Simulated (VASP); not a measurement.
# SrO (Fm-3m) in VASP: further runs

SrO is run at these levels: PBEsol; tasks: elastic constants.

Program: VASP 6.6.1. These are calculated values, not measurements. Logs are shortened: lines on timing, memory, paths and dates and some standing lists are left out, and cuts for length are marked.

## (1) The cell of the first run

Symmetry: Fm-3m, No. 225, cubic system. The conventional cell has a = 5.014 Å, b = 5.014 Å, c = 5.014 Å, α = 90.00°, β = 90.00°, γ = 90.00°. Within 3.3 Å of Sr (site symmetry m-3m) lie 6 O at 2.51 Å. Within 3.3 Å of O (site symmetry m-3m) lie 6 Sr at 2.51 Å.

## (2) Elastic constants, PBEsol

Input file INCAR:

```
SYSTEM = SrO
ALGO     = Normal         ! electronic algorithm
EDIFF    = 1E-8           ! SCF threshold, eV
ENCUT    = 600            ! plane-wave cutoff, eV
GGA      = PS             ! functional
IBRION   = 6              ! ionic algorithm
ISIF     = 3              ! what is computed and relaxed
ISMEAR   = 0              ! smearing method
LASPH    = .TRUE.         ! aspherical terms in the spheres
LCHARG   = .FALSE.        ! write CHGCAR
LREAL    = .FALSE.        ! projectors in reciprocal space
LWAVE    = .FALSE.        ! write WAVECAR
NELM     = 100            ! most SCF steps
NFREE    = 2            
NSW      = 1              ! ionic steps
POTIM    = 0.015          ! step
PREC     = Accurate       ! precision mode
SIGMA    = 0.01           ! smearing width, eV
```

Input file KPOINTS:

```
k-points
0
G
  8 8 8
  0 0 0
```

Input file POSCAR:

```
SrO
1.0
    0.0000000000      2.5067843746      2.5067843746
    2.5067843746      0.0000000000      2.5067843746
    2.5067843746      2.5067843746      0.0000000000
Sr O
1 1
Direct
    0.5000000000      0.5000000000      0.5000000000
    0.0000000000      0.0000000000      0.0000000000
```

Potentials or basis: VASP PAW PBE potentials, release 64 (Sr_sv, O).

Started as:

```
$ cat potpaw_PBE.64/Sr_sv/POTCAR potpaw_PBE.64/O/POTCAR > POTCAR
$ mpirun -np 1 vasp_std > vasp.out
```

OUTCAR:

```text
SYSTEM = SrO
   EDIFF = 1E-8
   ENCUT = 600
   GGA = PS
   IBRION = 6
   ISIF = 3
   ISMEAR = 0
   LASPH = .TRUE.
   LREAL = .FALSE.
   NELM = 100
   NFREE = 2
   NSW = 1
   POTIM = 0.015
   PREC = Accurate

 ion  position               nearest neighbor table
   1  0.500  0.500  0.500-   2 2.51   2 2.51   2 2.51   2 2.51   2 2.51   2 2.51
   2  0.000  0.000  0.000-   1 2.51   1 2.51   1 2.51   1 2.51   1 2.51   1 2.51

  LATTYP: Found a face centered cubic cell.
 ALAT       =     5.0135687492

  Lattice vectors:

 A1 = (   0.0000000000,   2.5067843746,   2.5067843746)
 A2 = (   2.5067843746,   0.0000000000,   2.5067843746)
 A3 = (   2.5067843746,   2.5067843746,   0.0000000000)

Analysis of symmetry for initial positions (statically):
=====================================================================
 Subroutine PRICEL returns:
 Original cell was already a primitive cell.

 Routine SETGRP: Setting up the symmetry group for a
 face centered cubic supercell.

 Subroutine GETGRP returns: Found 48 space group operations
 (whereof 48 operations were pure point group operations)
 out of a pool of 48 trial point group operations.

The static configuration has the point symmetry O_h .

Analysis of symmetry for dynamics (positions and initial velocities):
=====================================================================
 Subroutine PRICEL returns:
 Original cell was already a primitive cell.

 Routine SETGRP: Setting up the symmetry group for a
 face centered cubic supercell.

 Subroutine GETGRP returns: Found 48 space group operations
 (whereof 48 operations were pure point group operations)
 out of a pool of 48 trial point group operations.

The dynamic configuration has the point symmetry O_h .

 Subroutine INISYM returns: Found 48 space group operations
[... 692 lines left out ...]
      1     -29.9007      2.00000
      2     -14.5609      2.00000
      3     -12.1977      2.00000
      4     -11.9921      2.00000
      5     -10.8655      2.00000
      6       0.1560      2.00000
      7       0.9168      2.00000
      8       1.0337      2.00000
      9       8.4286      0.00000
     10       8.8037      0.00000
     11      11.7869      0.00000
     12      11.8441      0.00000

 [... further k-points ...]

------------------------ aborting loop because EDIFF is reached ----------------------------------------

  FORCE on cell =-STRESS in cart. coord.  units (eV):
  Direction    XX          YY          ZZ          XY          YZ          ZX
  --------------------------------------------------------------------------------------
  -------------------------------------------------------------------------------------
  Total        1.5335940      1.5261831      1.5261831      0.0000000      0.0000000      0.0000000
  in kB       77.9902048     77.6133262     77.6133262      0.0000000      0.0000000      0.0000000
  external PRESSURE =      77.7389524 kB  Pullay stress =       0.0000000 kB
[... 17 lines left out ...]
  FREE ENERGIE OF THE ION-ELECTRON SYSTEM (eV)
  ---------------------------------------------------
  free  energy   TOTEN  =       -12.5859938704 eV

  energy  without entropy=      -12.5859938704  energy(sigma->0) =      -12.58599387

 INTERNAL STRAIN TENSORS FROM STRAINED CELLS
 ============================================

 INTERNAL STRAIN TENSOR FOR ION    1 for displacements in x,y,z  (eV/Angst):
          X           Y           Z          XY          YZ          ZX
  --------------------------------------------------------------------------------
  x     0.00000    -0.00000     0.00000    -0.00000     0.00000    -0.00000
  y     0.00000     0.00000    -0.00000     0.00000     0.00000     0.00000
  z    -0.00000     0.00000    -0.00000     0.00000     0.00000     0.00000

 INTERNAL STRAIN TENSORS FROM DISPLACED ATOMS
 ============================================

 INTERNAL STRAIN TENSOR FOR ION    1 for displacements in x,y,z  (eV/Angst):
          X           Y           Z          XY          YZ          ZX
  --------------------------------------------------------------------------------
  x     0.00000     0.00000     0.00000     0.00000     0.00000     0.00000
  y     0.00000     0.00000     0.00000     0.00000     0.00000     0.00000
  z     0.00000     0.00000     0.00000     0.00000     0.00000     0.00000

 INTERNAL STRAIN TENSOR FOR ION    2 for displacements in x,y,z  (eV/Angst):
          X           Y           Z          XY          YZ          ZX
  --------------------------------------------------------------------------------
  x     0.00000     0.00000     0.00000     0.00000     0.00000     0.00000
  y     0.00000     0.00000     0.00000     0.00000     0.00000     0.00000
  z     0.00000     0.00000     0.00000     0.00000     0.00000     0.00000

 Eigenvectors and eigenvalues of the dynamical matrix
 ----------------------------------------------------

   1 f  =    7.459781 THz    46.871184 2PiTHz  248.831498 cm-1    30.851160 meV
             X         Y         Z           dx          dy          dz
      2.506784  2.506784  2.506784     0.000000    0.393307    0.000000
      0.000000  0.000000  0.000000     0.000000   -0.919407    0.000000
[... 21 lines left out ...]
   6 f/i=    0.002888 THz     0.018148 2PiTHz    0.096345 cm-1     0.011945 meV
             X         Y         Z           dx          dy          dz
      2.506784  2.506784  2.506784     0.000000    0.000000    0.919407
      0.000000  0.000000  0.000000     0.000000    0.000000    0.393307

--------------------------------------------------------------------------------------------------------

 ELASTIC MODULI CONTR FROM IONIC RELAXATION (kBar)
 Direction    XX          YY          ZZ          XY          YZ          ZX
 --------------------------------------------------------------------------------
 XX           0.0000      0.0000      0.0000      0.0000      0.0000      0.0000
 YY           0.0000      0.0000      0.0000      0.0000      0.0000      0.0000
 ZZ           0.0000      0.0000      0.0000      0.0000      0.0000      0.0000
 XY           0.0000      0.0000      0.0000      0.0000      0.0000      0.0000
 YZ           0.0000      0.0000      0.0000      0.0000      0.0000      0.0000
 ZX           0.0000      0.0000      0.0000      0.0000      0.0000      0.0000
 --------------------------------------------------------------------------------

 TOTAL ELASTIC MODULI (kBar)
 Direction    XX          YY          ZZ          XY          YZ          ZX
 --------------------------------------------------------------------------------
 XX        2548.6105    526.4570    526.4570      0.0000      0.0000     -0.0000
 YY         526.4570   2548.6105    526.4570     -0.0000     -0.0000      0.0000
 ZZ         526.4570    526.4570   2548.6105     -0.0000      0.0000      0.0000
 XY           0.0000     -0.0000     -0.0000    527.6766      0.0000     -0.0000
 YZ           0.0000     -0.0000      0.0000      0.0000    527.6766      0.0000
 ZX          -0.0000      0.0000      0.0000     -0.0000      0.0000    527.6766
 --------------------------------------------------------------------------------
```

OSZICAR:

```text
N       E                     dE             d eps       ncg     rms          rms(c)
DAV:   1     0.741833211006E+02    0.74183E+02   -0.90765E+03   696   0.142E+03
DAV:   2    -0.108639022764E+02   -0.85047E+02   -0.77438E+02   892   0.265E+02
DAV:   3    -0.145229616665E+02   -0.36591E+01   -0.36367E+01  1092   0.508E+01
[... 204 lines left out ...]
DAV:   4    -0.125859987391E+02   -0.83502E-05   -0.27348E-04  1696   0.145E-01    0.282E-02
DAV:   5    -0.125859953497E+02    0.33893E-05   -0.14288E-05  1676   0.355E-02    0.175E-02
DAV:   6    -0.125859938282E+02    0.15216E-05   -0.55881E-06  1660   0.280E-02    0.459E-03
DAV:   7    -0.125859938650E+02   -0.36817E-07   -0.10816E-06  1728   0.935E-03    0.168E-03
DAV:   8    -0.125859938704E+02   -0.54197E-08   -0.32497E-08  1624   0.188E-03
  17 F= -.12585994E+02 E0= -.12585994E+02  d E =-.144150E-21
```

Run time: 12 min. Hardware: 1 thread of Intel Xeon 8259CL, shared host; peak memory 0.27 GiB.

Results:

```
Elastic constants C11, C12, C44                         : 263, 60, 53 GPa
Voigt bulk modulus                                      : 128 GPa
Highest phonon frequency at Γ, LO-TO splitting left out : 249 cm⁻¹
```

Phonon frequencies in cm⁻¹ (negative: imaginary):
```csv
q point,frequencies
"(0.000, 0.000, 0.000)",0 0 0 249 249 249
```

Elastic tensor in Voigt notation (GPa, in the Cartesian axes of the cell as first typed):
```
263  60  60   0   0   0
 60 263  60   0   0   0
 60  60 263   0   0   0
  0   0   0  53   0   0
  0   0   0   0  53   0
  0   0   0   0   0  53
```

Clamped-ion elastic tensor (GPa):
```
263  60  60   0   0   0
 60 263  60   0   0   0
 60  60 263   0   0   0
  0   0   0  53   0   0
  0   0   0   0  53   0
  0   0   0   0   0  53
```

On the elastic constants: the cell is under a pressure of 7.8 GPa, the mean of the first three numbers on the first "in kB" line of OUTCAR. That line isn't among those quoted here. VASP's IBRION = 6 tables leave the pressure out of the nine constants of the upper-left block (C11, C12, …, C33). This is a convention, and it matters only for a stressed cell: the moduli and the test of stability need the slopes of stress against strain, which include it. So 7.8 GPa was added to those nine, and the others, such as C44, are unchanged. That makes C11 263 GPa in place of 255, and the Voigt bulk modulus 128 GPa in place of 120. The table in the OUTCAR excerpt is as VASP printed it.

Caveat: the cell is under stress, which shifts elastic constants; the PAW data sets were made with another functional, which shifts forces and pressure a little.

(Part 1 of 2 ends here.)
